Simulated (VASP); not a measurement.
# Hf7O16 (a cell with a defect): single point with LDA

System: Hf7O16 (a cell with a defect).

```
Hf O
1.0
     0.00000    5.06970    5.10173
     5.29432    0.00000    5.10173
     5.29432    5.06970    0.00000
Hf O
7 16
Direct
  0.25084 0.01434 0.02270
  0.74467 0.52588 0.51054
  0.78093 0.99728 0.46411
  0.22642 0.05599 0.48968
  0.71643 0.52900 0.00118
  0.25377 0.51434 0.46392
  0.76905 0.00394 0.94593
  0.98595 0.28310 0.08695
  0.54317 0.84856 0.52452
  0.43643 0.49333 0.60623
  0.91547 0.92794 0.17264
  0.09701 0.40054 0.36814
  0.61826 0.90559 0.82490
  0.36829 0.67237 0.11950
  0.83510 0.17819 0.57094
  0.13223 0.87574 0.39816
  0.69523 0.34006 0.87470
  0.41585 0.07475 0.14025
  0.90251 0.61562 0.64240
  0.23390 0.17969 0.70508
  0.74033 0.65990 0.18281
  0.08714 0.84997 0.79532
  0.56163 0.28663 0.32364
```

```yaml
Program: VASP 6.6.1
Task: single point
Functional: LDA
Potentials_or_basis: VASP PAW LDA potentials, release 64 (Hf_pv, O)
Cutoff: 520 eV
k_mesh: 1 × 1 × 1, shifted
Occupations: fermi-dirac, width 0.01 eV
Spin: no spin polarisation
Dipole_correction: no
Charge: -4
Further_INCAR_settings: ALGO = Normal; EDIFF = 1e-06; NBANDS = 100; NELECT = 170.0
```

```
Largest force : 0.773 eV/Å
```

Forces in eV/Å, atoms in the order of the input:
```
Hf   0.299  0.157  0.125
Hf   0.106  0.015  0.035
Hf  -0.139  0.054  0.051
Hf  -0.069 -0.030 -0.188
Hf  -0.118 -0.010  0.064
Hf  -0.073  0.078 -0.129
Hf  -0.288  0.054 -0.004
O   -0.177 -0.254 -0.161
O   -0.036 -0.015  0.186
O   -0.521 -0.323  0.282
O    0.323 -0.103 -0.014
O    0.290  0.441 -0.363
O   -0.039  0.255  0.055
O    0.335  0.263  0.123
O    0.060  0.108  0.017
O    0.031 -0.117 -0.032
O   -0.270  0.180 -0.040
O   -0.150 -0.137 -0.311
O    0.020 -0.236 -0.025
O   -0.079 -0.014 -0.041
O    0.066  0.059 -0.208
O    0.403 -0.561  0.346
O    0.028  0.137  0.232
```

Levels at points of the mesh, in eV from the Fermi level:
```
           k point  band 81  band 82  band 83  band 84  band 85  band 86  band 87  band 88  band 89  band 90
(0.25, 0.25, 0.25)    -0.71    -0.65    -0.59    -0.45    -0.26     4.01     4.12     4.33     4.46     4.58
```

Run time: 2.5 min on 1 thread of Intel(R) Xeon(R) Processor (Emerald Rapids) (shared host), peak memory 0.35 GiB.

Caveat: the cell carries a net charge on a neutralising background, which shifts energy and pressure; the cell is charged against a uniform background, so pressure and absolute levels hang on convention; spin-orbit coupling is left out, which moves the levels of the heavy elements.
